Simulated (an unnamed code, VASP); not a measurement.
## Two plane-wave programs on BiSb4

```
CELL_PARAMETERS angstrom
4.40968 0.00000 0.00000
0.00000 4.40968 0.00000
0.00000 0.00000 8.22895
ATOMIC_POSITIONS crystal
Sb 0.00000 0.50000 0.69594
Sb 0.50000 0.00000 0.69594
Sb 0.00000 0.50000 0.30406
Sb 0.50000 0.00000 0.30406
Bi 0.00000 0.00000 0.00000
```

Alike in both runs: task relaxation of cell and atoms; functional PBE; k mesh 8 × 8 × 4; occupations gaussian, width 0.1 eV; no spin polarisation.

|  | VASP | unnamed code |
| --- | --- | --- |
| version | VASP 6.6.1 | unnamed code |
| potentials or method | VASP PAW PBE potentials, release 64 (Sb, Bi_d) | scalar-relativistic, plane waves, PAW |
| plane-wave cutoff (eV) | 600 | 420 |
| valence electrons in the cell | 35 | 75 |

The unnamed code gave:

```
gap on the k mesh at the Fermi level, each at its own relaxed structure (eV)  : none
relaxed volume (Å³/atom)                                                      : 32.32
relaxed length of the cell vector where the two differ most in proportion (Å) : 8.260
```

Which values does VASP return?

gap on the k mesh at the Fermi level, each at its own relaxed structure (eV): none; relaxed volume (Å³/atom): 32.32; relaxed length of the cell vector where the two differ most in proportion (Å): 8.255.

A gap of «none» marks a metal or a gap that the smearing closes. VASP's potentials hold 35 valence electrons a cell and the unnamed code's 75, so a difference there can come from the potentials and not from the codes.

Neither program's run includes spin-orbit coupling.

How long it took:

|  | VASP | unnamed code |
| --- | --- | --- |
| wall time | not given | 73 s |
| run on | 1 core | 1 thread |
| processor | virtual AMD Turin | Arm Neoverse V2 |
| launch command | `mpirun -np 1 vasp_std > vasp.out` | `dft run input.yaml --threads 1 --pin off --max-ram 2560MiB --backend cpu --events-out ev --progress --plain --runs-dir out` |

Each time is that of a single run on a host shared with other jobs, which can slow it. The unnamed code's time covers its whole relaxation, of 4 steps. The unnamed code was a development build.
